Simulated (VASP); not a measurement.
# Ir2Au (Fm-3m) in VASP: notebook

Ir2Au is run at these levels: PBE; tasks: single point, relaxation of cell and atoms.

All numbers are computed with VASP 6.6.1; they aren't measurements. Logs are shortened: lines on timing, memory, paths and dates and some standing lists are left out, and cuts for length are marked.

### Step 1. The cell of the first run

Symmetry: Fm-3m, No. 225, cubic system. Conventional cell: a = 5.616 Å, b = 5.616 Å, c = 5.616 Å, α = 90.00°, β = 90.00°, γ = 90.00°. Within 3.2 Å of Ir (site symmetry -43m) lie 4 Au at 2.43 Å and 6 Ir at 2.81 Å. Au (site symmetry m-3m) has 8 Ir at 2.43 Å within 3.2 Å.

### Step 2. Single point, PBE

Contents of INCAR:

```
SYSTEM = Ir2Au
PREC = Accurate ; ENCUT = 500
EDIFF = 1E-6 ; ISMEAR = 0
SIGMA = 0.1 ; LREAL = .FALSE.
LASPH = .TRUE. ; NELM = 120
ALGO = Normal ; ISIF = 2
LWAVE = .FALSE. ; LCHARG = .FALSE.
GGA = PE ; NBANDS = 22
GGA_COMPAT = .FALSE.
```

Contents of KPOINTS:

```
Automatic mesh
0
G
  6 6 6
  0 0 0
```

Contents of POSCAR:

```
Ir2Au
1.0
    0.0000000000      2.8082015746      2.8082015746
    2.8082015746      0.0000000000      2.8082015746
    2.8082015746      2.8082015746      0.0000000000
Ir Au
2 1
Direct
    0.2500000000      0.2500000000      0.2500000000
    0.7500000000      0.7500000000      0.7500000000
    0.0000000000      0.0000000000      0.0000000000
```

Potentials or basis: VASP PAW PBE potentials, release 64 (Ir, Au).

Run with:

```bash
> cat potpaw_PBE.64/Ir/POTCAR potpaw_PBE.64/Au/POTCAR > POTCAR
> mpirun -np 1 vasp_std > vasp.out
```

OUTCAR:

```text
SYSTEM = Ir2Au
   PREC = Accurate
   ENCUT = 500
   EDIFF = 1E-6
   ISMEAR = 0
   LREAL = .FALSE.
   LASPH = .TRUE.
   NELM = 120
   ISIF = 2
   GGA = PE

 ion  position               nearest neighbor table
   1  0.250  0.250  0.250-   3 2.43   3 2.43   3 2.43   3 2.43   2 2.81   2 2.81   2 2.81   2 2.81
                             2 2.81   2 2.81
   2  0.750  0.750  0.750-   3 2.43   3 2.43   3 2.43   3 2.43   1 2.81   1 2.81   1 2.81   1 2.81
                             1 2.81   1 2.81
   3  0.000  0.000  0.000-   2 2.43   2 2.43   2 2.43   1 2.43   2 2.43   1 2.43   1 2.43   1 2.43

  LATTYP: Found a face centered cubic cell.
 ALAT       =     5.6164031492

  Lattice vectors:

 A1 = (   0.0000000000,   2.8082015746,   2.8082015746)
 A2 = (   2.8082015746,   0.0000000000,   2.8082015746)
 A3 = (   2.8082015746,   2.8082015746,   0.0000000000)

Analysis of symmetry for initial positions (statically):
=====================================================================
 Subroutine PRICEL returns:
 Original cell was already a primitive cell.

 Routine SETGRP: Setting up the symmetry group for a
 face centered cubic supercell.

 Subroutine GETGRP returns: Found 48 space group operations
 (whereof 48 operations were pure point group operations)
 out of a pool of 48 trial point group operations.

The static configuration has the point symmetry O_h .

Analysis of symmetry for dynamics (positions and initial velocities):
=====================================================================
 Subroutine PRICEL returns:
 Original cell was already a primitive cell.

 Routine SETGRP: Setting up the symmetry group for a
 face centered cubic supercell.

 Subroutine GETGRP returns: Found 48 space group operations
 (whereof 48 operations were pure point group operations)
 out of a pool of 48 trial point group operations.

The dynamic configuration has the point symmetry O_h .

 Subroutine INISYM returns: Found 48 space group operations
 (whereof 48 operations are pure point group operations),
 and found     1 'primitive' translations

----------------------------------------------------------------------------------------

                                     Primitive cell

  volume of cell :      44.2909

  direct lattice vectors                    reciprocal lattice vectors
     0.000000000  2.808201575  2.808201575    -0.178049897  0.178049897  0.178049897
     2.808201575  0.000000000  2.808201575     0.178049897 -0.178049897  0.178049897
     2.808201575  2.808201575  0.000000000     0.178049897  0.178049897 -0.178049897

  length of vectors
     3.971396753  3.971396753  3.971396753     0.308391467  0.308391467  0.308391467

  position of ions in fractional coordinates (direct lattice)
     0.250000000  0.250000000  0.250000000
     0.750000000  0.750000000  0.750000000
     0.000000000  0.000000000  0.000000000

  ion indices of the primitive-cell ions
   primitive index   ion index
                 1           1
                 2           2
                 3           3

----------------------------------------------------------------------------------------

 KPOINTS: Automatic mesh

Automatic generation of k-mesh.
 Grid dimensions read from file:
 generate k-points for:    6    6    6

 Generating k-lattice:

  Cartesian coordinates                     Fractional coordinates (reciprocal lattice)
    -0.029674983  0.029674983  0.029674983     0.166666667  0.000000000  0.000000000
     0.029674983 -0.029674983  0.029674983     0.000000000  0.166666667  0.000000000
     0.029674983  0.029674983 -0.029674983     0.000000000  0.000000000  0.166666667

  Length of vectors
     0.051398578  0.051398578  0.051398578

  Shift w.r.t. Gamma in fractional coordinates (k-lattice)
     0.000000000  0.000000000  0.000000000

 Subroutine IBZKPT returns following result:
 ===========================================

 Found     16 irreducible k-points:

 Following reciprocal coordinates:
            Coordinates               Weight
  0.000000  0.000000  0.000000      1.000000
  0.166667  0.000000  0.000000      8.000000
  0.333333  0.000000  0.000000      8.000000
  0.500000  0.000000  0.000000      4.000000
  0.166667  0.166667  0.000000      6.000000
  0.333333  0.166667  0.000000     24.000000
[... 8 lines left out ...]
 -0.333333  0.333333  0.166667     24.000000
 -0.333333  0.500000  0.166667     12.000000
   k-points           NKPTS =     16   k-points in BZ     NKDIM =     16   number of bands    NBANDS=     22
   number of dos      NEDOS =    301   number of ions     NIONS =      3
   total plane-waves  NPLWV =  27000
   dimension x,y,z NGX =    30 NGY =   30 NGZ =   30
   dimension x,y,z NGXF=    60 NGYF=   60 NGZF=   60
   ions per type =               2   1
   NGX,Y,Z   is equivalent  to a cutoff of  12.56, 12.56, 12.56 a.u.
   NGXF,Y,Z  is equivalent  to a cutoff of  25.12, 25.12, 25.12 a.u.
 SYSTEM =  Ir2Au
   PREC   = accura    normal or accurate (medium, high low for compatibility)
   ISTART =      0    job   : 0-new  1-cont  2-samecut
   ICHARG =      2    charge: 1-file 2-atom 10-const
   ISPIN  =      1    spin polarized calculation?
   LNONCOLLINEAR =      F non collinear calculations
   LSORBIT =      F    spin-orbit coupling
   LASPH  =      T    aspherical Exc in radial PAW
   ENCUT  =  500.0 eV  36.75 Ry    6.06 a.u.   7.24  7.24  7.24*2*pi/ulx,y,z
   NELM   =    120;   NELMIN=  2; NELMDL= -5     # of ELM steps
   EDIFF  = 0.1E-05   stopping-criterion for ELM
   LREAL  =      F    real-space projection
   EDIFFG = 0.1E-04   stopping-criterion for IOM
   NSW    =      0    number of steps for IOM
   IBRION =     -1    ionic relax: 0-MD 1-quasi-New 2-CG
   NFREE  =      0    steps in history (QN), initial steepest desc. (CG)
   ISIF   =      2    stress and relaxation
   ISYM   =      2    0-nonsym 1-usesym 2-fastsym
   POTIM  = 0.5000    time-step for ionic-motion
   TEBEG  =    0.0;   TEEND  =   0.0 temperature during run
   PSTRESS=    0.0 pullay stress
   NELECT =      29.0000    total number of electrons
   NUPDOWN=      -1.0000    fix difference up-down
   EMIN   =  10.00;   EMAX   =-10.00  energy-range for DOS
   EFERMI =   0.00;   METHOD = LEGACY
   ISMEAR =     0;   SIGMA  =   0.10  broadening in eV -4-tet -1-fermi 0-gaus
   EFERMI_NEDOS =   21; number of points for ismear=-14 and -15
   IALGO  =     38    algorithm
   IMIX   =      4    mixing-type and parameters
     AMIX     =   0.40;   BMIX     =  1.00
     AMIX_MAG =   1.60;   BMIX_MAG =  1.00
  volume/ion in A,a.u.               =      14.76        99.63
  Fermi-wavevector in a.u.,A,eV,Ry     =   1.421573  2.686384 27.495610  2.020870
  Thomas-Fermi vector in A             =   2.542369
   LORBIT       =      0    0 simple, 1 ext, 2 COOP (PROOUT), +10 PAW based schemes
   GGA     = PE    functional components
   LHFCALC =     F    Hartree Fock is set to
   AEXX    =    0.0000 exact exchange contribution
   IVDW    =     0    specifies the selected vdW correction
   LEPSILON=     F    determine dielectric tensor
   LRPA    =     F    only Hartree local field effects (RPA)
 non-spin polarized calculation
 Gauss-broadening in eV      SIGMA  =   0.10
  energy-cutoff  :      500.00
  volume of cell :       44.29
 maximum number of plane-waves:      1158
 NGX is ok and might be reduce to    30

 number of electron      28.9999999 magnetization

 Free energy of the ion-electron system (eV)
  ---------------------------------------------------
  ext. energy  EPLUGINS =         0.00000000
  ---------------------------------------------------
  free energy    TOTEN  =       -15.57442447 eV

  energy without entropy =      -15.55399522  energy(sigma->0) =      -15.56420985

 E-fermi :  10.4300     XC(G=0): -13.4716

 val. band max:       10.3906985897   @ k =  -0.3333   0.5000   0.1667
 cond. band min:      10.4313116445   @ k =  -0.3333   0.1667   0.0000
 fundamental gap:      0.0406130548
 Fermi energy:        10.4300399256

 k-point     1 :       0.0000    0.0000    0.0000
  band No.  band energies     occupation
      1      -0.5993      2.00000
      2       2.0568      2.00000
      3       2.0568      2.00000
      4       3.2927      2.00000
      5       3.2927      2.00000
      6       3.2927      2.00000
[... 14 lines left out ...]
     21      20.4648      0.00000
     22      21.2262      0.00000

 k-point     2 :       0.1667    0.0000    0.0000
  band No.  band energies     occupation
      1      -0.0842      2.00000
      2       2.2798      2.00000
      3       2.2798      2.00000
      4       2.9598      2.00000
      5       3.1360      2.00000
      6       3.1360      2.00000
[... 14 lines left out ...]
     21      21.1731      0.00000
     22      21.7189      0.00000

 k-point     3 :       0.3333    0.0000    0.0000
  band No.  band energies     occupation
      1       1.1768      2.00000
      2       2.7052      2.00000
      3       2.8199      2.00000
      4       2.8199      2.00000
      5       2.8852      2.00000
      6       2.8852      2.00000
[... 14 lines left out ...]
     21      20.8038      0.00000
     22      22.3618      0.00000

 k-point     4 :       0.5000    0.0000    0.0000
  band No.  band energies     occupation
      1       1.9288      2.00000
      2       2.7680      2.00000
      3       2.7680      2.00000
      4       2.9109      2.00000
      5       3.1789      2.00000
      6       3.1789      2.00000
[... 14 lines left out ...]
     21      20.8377      0.00000
     22      22.6362      0.00000

 k-point     5 :       0.1667    0.1667    0.0000
  band No.  band energies     occupation
      1       0.0783      2.00000
      2       2.2811      2.00000
      3       2.3929      2.00000
      4       2.9564      2.00000
      5       3.0383      2.00000
      6       3.0383      2.00000
[... 14 lines left out ...]
     21      18.9376      0.00000
     22      23.0765      0.00000

 k-point     6 :       0.3333    0.1667    0.0000
  band No.  band energies     occupation
      1       1.0707      2.00000
      2       2.5144      2.00000
      3       2.5776      2.00000
      4       2.8245      2.00000
      5       2.8805      2.00000
      6       2.9357      2.00000
[... 14 lines left out ...]
     21      21.2836      0.00000
     22      23.4077      0.00000

 k-point     7 :       0.5000    0.1667    0.0000
  band No.  band energies     occupation
      1       1.9512      2.00000
      2       2.3599      2.00000
      3       2.7410      2.00000
      4       2.7500      2.00000
      5       3.1381      2.00000
      6       3.3829      2.00000
[... 124 lines left out ...]
      6       3.7386      2.00000
[... 14 lines left out ...]
     21      24.4874      0.00000
     22      24.4999      0.00000

 k-point    13 :       0.5000    0.5000    0.0000
  band No.  band energies     occupation
      1       1.5630      2.00000
      2       1.9464      2.00000
      3       2.7954      2.00000
      4       2.7954      2.00000
      5       3.5788      2.00000
      6       4.0396      2.00000
[... 14 lines left out ...]
     21      21.2814      0.00000
     22      26.4538      0.00000

 k-point    14 :       0.5000    0.3333    0.1667
  band No.  band energies     occupation
      1       1.8181      2.00000
      2       2.1785      2.00000
      3       2.4795      2.00000
      4       2.8564      2.00000
      5       3.0428      2.00000
      6       3.4627      2.00000
[... 14 lines left out ...]
     21      21.7361      0.00000
     22      23.1224      0.00000

 k-point    15 :      -0.3333    0.3333    0.1667
  band No.  band energies     occupation
      1       1.9504      2.00000
      2       2.0327      2.00000
      3       2.8225      2.00000
      4       2.8411      2.00000
      5       2.9939      2.00000
      6       3.9039      2.00000
[... 14 lines left out ...]
     21      22.5506      0.00000
     22      24.7073      0.00000

 k-point    16 :      -0.3333    0.5000    0.1667
  band No.  band energies     occupation
      1       1.7087      2.00000
      2       2.1824      2.00000
      3       2.3755      2.00000
      4       2.8542      2.00000
      5       3.4800      2.00000
      6       4.3422      2.00000
[... 14 lines left out ...]
     21      22.4357      0.00000
     22      25.4120      0.00000

------------------------ aborting loop because EDIFF is reached ----------------------------------------

  FORCE on cell =-STRESS in cart. coord.  units (eV):
  Direction    XX          YY          ZZ          XY          YZ          ZX
  --------------------------------------------------------------------------------------
  -------------------------------------------------------------------------------------
  Total       20.5049140     20.5049140     20.5049140      0.0000000      0.0000000     -0.0000000
  in kB      741.7434212    741.7434212    741.7434212      0.0000000      0.0000000     -0.0000000
  external PRESSURE =     741.7434212 kB  Pullay stress =       0.0000000 kB

 VOLUME and BASIS-vectors are now :
 -----------------------------------------------------------------------------
  energy-cutoff  :      500.00
  volume of cell :       44.29
      direct lattice vectors                 reciprocal lattice vectors
     0.000000000  2.808201575  2.808201575    -0.178049897  0.178049897  0.178049897
     2.808201575  0.000000000  2.808201575     0.178049897 -0.178049897  0.178049897
     2.808201575  2.808201575  0.000000000     0.178049897  0.178049897 -0.178049897

 POSITION                                       TOTAL-FORCE (eV/Angst)
 -----------------------------------------------------------------------------------
      1.40410      1.40410      1.40410        -0.000000      0.000000     -0.000000
      4.21230      4.21230      4.21230         0.000000      0.000000      0.000000
      0.00000      0.00000      0.00000         0.000000     -0.000000      0.000000
 -----------------------------------------------------------------------------------
    total drift:                                0.000000     -0.000000      0.000000

  FREE ENERGIE OF THE ION-ELECTRON SYSTEM (eV)
  ---------------------------------------------------
  free  energy   TOTEN  =       -15.5744244732 eV

  energy  without entropy=      -15.5539952224  energy(sigma->0) =      -15.56420985
```

It took 21 s on 1 thread of Intel Xeon 8481C, shared host; peak memory 0.17 GiB.

What came out:

```yaml
Free_energy: -15.5744 eV
Pressure: 74.2 GPa
Band_gap_on_the_k_mesh: zero (an odd number of electrons rules out a gap without spin polarisation)
```

Caveat: the cell stands under pressure; spin-orbit coupling is left out, which moves the levels of the heavy elements.

### Step 3. Single point, PBE

This run uses another cell than the first one, of 18.29 Å³/atom.

Contents of INCAR:

```
SYSTEM = Ir2Au
ALGO = Normal
EDIFF = 1E-6
ENCUT = 500
GGA = PE
GGA_COMPAT = .False.
ISIF = 2
ISMEAR = 0
LASPH = .True.
LCHARG = .True.
LELF = .True.
LREAL = .False.
LVHAR = .True.
LWAVE = .False.
NBANDS = 22
NELM = 120
PREC = Accurate
SIGMA = 0.1
```

Contents of KPOINTS:

```
k-points
0
Gamma
  14 14 14
  0 0 0
```

Contents of POSCAR:

```
Ir2Au
1.0
    0.0000000000      3.0161359749      3.0161359749
    3.0161359749      0.0000000000      3.0161359749
    3.0161359749      3.0161359749      0.0000000000
Ir Au
2 1
Direct
    0.2500000000      0.2500000000      0.2500000000
    0.7500000000      0.7500000000      0.7500000000
    0.0000000000      0.0000000000      0.0000000000
```

Potentials or basis: VASP PAW PBE potentials, release 64 (Ir, Au).

Run with:

```bash
> cat potpaw_PBE.64/Ir/POTCAR potpaw_PBE.64/Au/POTCAR > POTCAR
> mpirun -np 1 vasp_std > vasp.out
```

Wall time 86 s (1 thread of Intel Xeon 8481C, shared host); peak memory 0.26 GiB.

The run converged. Its results:

| Item | Value |
| --- | --- |
| Free energy | -17.5421 eV |
| Pressure | -0.2 GPa |
| Band gap on the k mesh | zero (an odd number of electrons rules out a gap without spin polarisation) |

Levels at points of the mesh, in eV from the Fermi level:
```csv
k point,band 11,band 12,band 13,band 14,band 15,band 16,band 17,band 18
"(0.00, 0.00, 0.00)",-1.65,0.16,0.16,0.16,0.85,0.85,7.11,7.80
"(0.50, 0.00, 0.00)",-1.83,-1.67,-1.12,-1.12,-0.18,-0.18,0.78,7.71
"(0.50, 0.50, 0.00)",-1.43,-0.39,-0.30,0.18,0.18,0.75,1.57,1.57
```

Caveat: spin-orbit coupling is left out, which moves the levels of the heavy elements.

### Step 4. Relaxation of cell and atoms, PBE

Contents of INCAR:

```
ALGO = Normal ; EDIFF = 1E-7
EDIFFG = -0.04 ; ENCUT = 500
GGA = PE ; GGA_COMPAT = False
IBRION = 2 ; ISIF = 3
ISMEAR = 0 ; LASPH = True
LCHARG = False ; LREAL = False
LWAVE = False ; NELM = 120
NELMIN = 4 ; NSW = 90
PREC = Accurate ; SIGMA = 0.1
```

Contents of KPOINTS:

```
k-points
0
Gamma
  6 6 6
```

Contents of POSCAR:

```
Ir2Au
1.0
    0.0000000000      2.8082015746      2.8082015746
    2.8082015746      0.0000000000      2.8082015746
    2.8082015746      2.8082015746      0.0000000000
Ir Au
2 1
Direct
    0.2500000000      0.2500000000      0.2500000000
    0.7500000000      0.7500000000      0.7500000000
    0.0000000000      0.0000000000      0.0000000000
```

Run with:

```bash
> cat potpaw_PBE.64/Ir/POTCAR potpaw_PBE.64/Au/POTCAR > POTCAR
> mpirun -np 1 vasp_std > vasp.out
```

It took 2.6 min on 1 thread of Intel Xeon 8481C, shared host; peak memory 0.18 GiB.

It converged, with:

- Free energy: -17.5432 eV
- Relaxed volume: 18.27 Å³/atom
- Relaxed cell: a = 4.263 Å, b = 4.263 Å, c = 4.263 Å, α = 60.00°, β = 60.00°, γ = 60.00°
- Space group after relaxing (to 0.1 Å): Fm-3m (No. 225)
- Pressure after relaxing: 0.3 GPa
- Band gap on the k mesh: zero (an odd number of electrons rules out a gap without spin polarisation)

Final structure:
```yaml
crystal:
  lattice:
    - [0.00000, 3.01466, 3.01466]
    - [3.01466, 0.00000, 3.01466]
    - [3.01466, 3.01466, 0.00000]
  atoms:
    - { symbol: Ir, position: [0.25000, 0.25000, 0.25000] }
    - { symbol: Ir, position: [0.75000, 0.75000, 0.75000] }
    - { symbol: Au, position: [0.00000, 0.00000, 0.00000] }
```

Levels at points of the mesh, in eV from the Fermi level:
| k point | band 12 | band 13 | band 14 | band 15 | band 16 | band 17 |
| --- | --- | --- | --- | --- | --- | --- |
| (0.00, 0.00, 0.00) | 0.16 | 0.16 | 0.16 | 0.86 | 0.86 | 7.10 |
| (0.50, 0.00, 0.00) | -1.67 | -1.12 | -1.12 | -0.17 | -0.17 | 0.78 |
| (0.50, 0.50, 0.00) | -0.38 | -0.30 | 0.19 | 0.19 | 0.76 | 1.56 |

Caveat: the volume moved by over 15 % at a fixed basis, so the end points are rough; spin-orbit coupling is left out, which moves the levels of the heavy elements.

### Step 5. The runs side by side

```tsv
task	cell	k mesh	gap on the mesh (eV)	pressure (GPa)
single point	a = 3.971 Å, angles 60.0°, 3 atoms	6 × 6 × 6	none	74.2
single point	a = 4.265 Å, angles 60.0°, 3 atoms	14 × 14 × 14	none	-0.2
relaxation of cell and atoms	relaxed from a = 3.971 Å, angles 60.0°, 3 atoms	6 × 6 × 6	none	0.3
```

Alike in all rows: level PBE; potentials or basis VASP PAW PBE potentials, release 64 (Ir, Au); no spin polarisation; cutoff (eV) 500; smearing gaussian 0.1 eV.

Caveats: spin-orbit coupling is left out, which moves the levels of the heavy elements; the cell stands under pressure (at least some runs); the volume moved by over 15 % at a fixed basis, so the end points are rough (at least some runs).

Absolute energies hang on the potentials; compare differences alone.

The gap in the log of VASP goes by the Fermi energy; the results here count the filled bands.